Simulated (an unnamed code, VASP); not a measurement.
# One calculation of SnO2, two programs

```xyz
6
Lattice="-2.0055 2.0055 5.1227 2.0055 -2.0055 5.1227 2.0055 2.0055 -5.1227" Properties=species:S:1:pos:R:3 pbc="T T T"
Sn    0.0000    2.0055    2.5614
Sn    0.0000    0.0000    0.0000
O     0.0000   -0.8700    9.0365
O     0.0000    2.0055    4.6404
O     0.0000    0.0000    2.0790
O     0.0000    2.0055    0.4824
```

Alike in both runs: task single point; functional PBEsol; k mesh 10 × 10 × 10; occupations gaussian, width 0.05 eV; no spin polarisation.

```csv
,VASP,unnamed code
version,VASP 6.6.1,unnamed code
potentials or method,"VASP PAW PBE potentials, release 64 (Sn_d, O)","scalar-relativistic, plane waves, PAW"
plane-wave cutoff (eV),520,420
valence electrons in the cell,52,52
```

|  | VASP | unnamed code | unnamed code less VASP |
| --- | --- | --- | --- |
| gap on the k mesh at the Fermi level (eV) | none | none | - |
| rms of the force components (eV/Å) | 10.448 | 11.146 | +0.6988 |

VASP's potentials were made for PBE, not for PBEsol, and the unnamed code warns of the same on its side. Atom by atom the forces differ by 0.709 eV/Å (rms over components). A gap of «none» marks a metal or a gap that the smearing closes.

How long it took:

- unnamed code: 78 s of wall time on 2 threads of an Arm Neoverse N1, started by `dft run input.yaml --threads 2 --pin off --max-ram 4096MiB --backend cpu --events-out ev --progress --plain --runs-dir out`.

Each run was timed once on a shared host, so it is rough. A run may also have computed things that aren't shown. The unnamed code was a development build.
